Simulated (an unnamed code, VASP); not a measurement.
## PbO2: VASP beside the unnamed code

```xyz
6
Lattice="3.7798 0.0000 0.0000 0.0000 3.7798 0.0000 0.0000 0.0000 5.7525" Properties=species:S:1:pos:R:3 pbc="T T T"
Pb    0.0000    0.0000    0.0000
Pb    1.8899    1.8899    2.8763
O     0.0000    1.8899    1.0687
O     0.0000    1.8899    3.9449
O     1.8899    0.0000    1.8076
O     1.8899    0.0000    4.6839
```

Alike in both runs: functional PBE; k mesh 10 × 10 × 8; occupations gaussian, width 0.1 eV; no spin polarisation.

The unnamed code relaxed the structure, and its values are those at the end. VASP's run is a single point on that final structure, the one shown.

|  | VASP | unnamed code |
| --- | --- | --- |
| version | VASP 6.6.1 | unnamed code |
| potentials or method | VASP PAW PBE potentials, release 64 (Pb_d, O) | scalar-relativistic, plane waves, PAW |
| plane-wave cutoff (eV) | 520 | 420 |
| valence electrons in the cell | 52 | 52 |

```tsv
	VASP	unnamed code	unnamed code less VASP
gap on the k mesh at the Fermi level (eV)	none	none	-
pressure (GPa)	0.2	0.0	-0.24
rms of the force components (eV/Å)	0.009	0.004	-0.0051
```

A gap of «none» marks a metal or a gap that the smearing closes. With one functional, cell and mesh, what is left measures potentials, basis and numerics.

Spin-orbit coupling is off throughout.

Cost of the runs:

|  | VASP | unnamed code |
| --- | --- | --- |
| wall time | not given | 57 s |
| run on | 1 core | 1 thread |
| processor | Intel Xeon 6975P-C (Granite Rapids) | Intel Xeon Platinum 8375C (Ice Lake) |
| launch command | `mpirun -np 1 vasp_std > vasp.out` | `dft run input.yaml --threads 1 --pin off --max-ram 2560MiB --backend cpu --events-out ev --progress --plain --runs-dir out` |

Each time is that of a single run on a host shared with other jobs, which can slow it. The unnamed code's time covers its whole relaxation, of 4 steps. The unnamed code was a development build.
